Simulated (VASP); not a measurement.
Sr2TeS: single point with r2SCAN

Sr2TeS:

```
CELL_PARAMETERS angstrom
4.57825 0.00000 0.00000
0.00000 4.57825 0.00000
0.00000 0.00000 6.47723
ATOMIC_POSITIONS crystal
S 0.00000 0.00000 0.00000
Sr 0.00000 0.00000 0.50000
Sr 0.50000 0.50000 0.00000
Te 0.50000 0.50000 0.50000
```

```yaml
Program: VASP 6.6.1
Task: single point
Functional: r2SCAN
Potentials_or_basis: VASP PAW PBE potentials, release 64 (S, Sr_sv, Te)
Cutoff: 520 eV
k_mesh: 6 × 6 × 4
Occupations: gaussian, width 0.01 eV
Spin: no spin polarisation
```

The pressure is -1.0 GPa. The band gap on the k mesh is 2.42 eV.

Levels at points of the mesh, in eV from the valence-band top:
| k point | band 12 | band 13 | band 14 | band 15 | band 16 | band 17 | band 18 | band 19 | band 20 | band 21 |
| --- | --- | --- | --- | --- | --- | --- | --- | --- | --- | --- |
| (0.00, 0.00, 0.00) | -0.63 | -0.63 | -0.04 | 0.00 | 0.00 | 2.42 | 3.53 | 4.21 | 4.21 | 4.31 |
| (0.50, 0.00, 0.00) | -1.74 | -1.10 | -1.02 | -0.96 | -0.88 | 4.59 | 5.44 | 5.47 | 5.50 | 5.52 |
| (0.50, 0.50, 0.00) | -1.74 | -0.64 | -0.63 | -0.63 | -0.61 | 2.50 | 2.50 | 4.96 | 5.46 | 6.08 |
| (0.00, 0.00, 0.50) | -1.40 | -0.48 | -0.48 | -0.34 | -0.34 | 2.79 | 3.57 | 4.58 | 5.02 | 5.08 |
| (0.50, 0.00, 0.50) | -2.45 | -1.09 | -1.00 | -0.97 | -0.93 | 4.57 | 5.15 | 5.98 | 6.12 | 6.23 |
| (0.50, 0.50, 0.50) | -1.51 | -1.48 | -1.20 | -1.20 | -1.18 | 4.38 | 4.38 | 5.09 | 5.09 | 5.47 |

Wall time 3.5 min on 1 thread of Intel(R) Xeon(R) Platinum 8259CL CPU @ 2.50GHz (Skylake/Cascade Lake), with other jobs on the host, peak memory 0.32 GiB.

Caveat: the PAW data sets were made with another functional, which shifts forces and pressure a little; spin-orbit coupling is left out, which moves the levels of the heavy elements. A k mesh can miss the band edges.
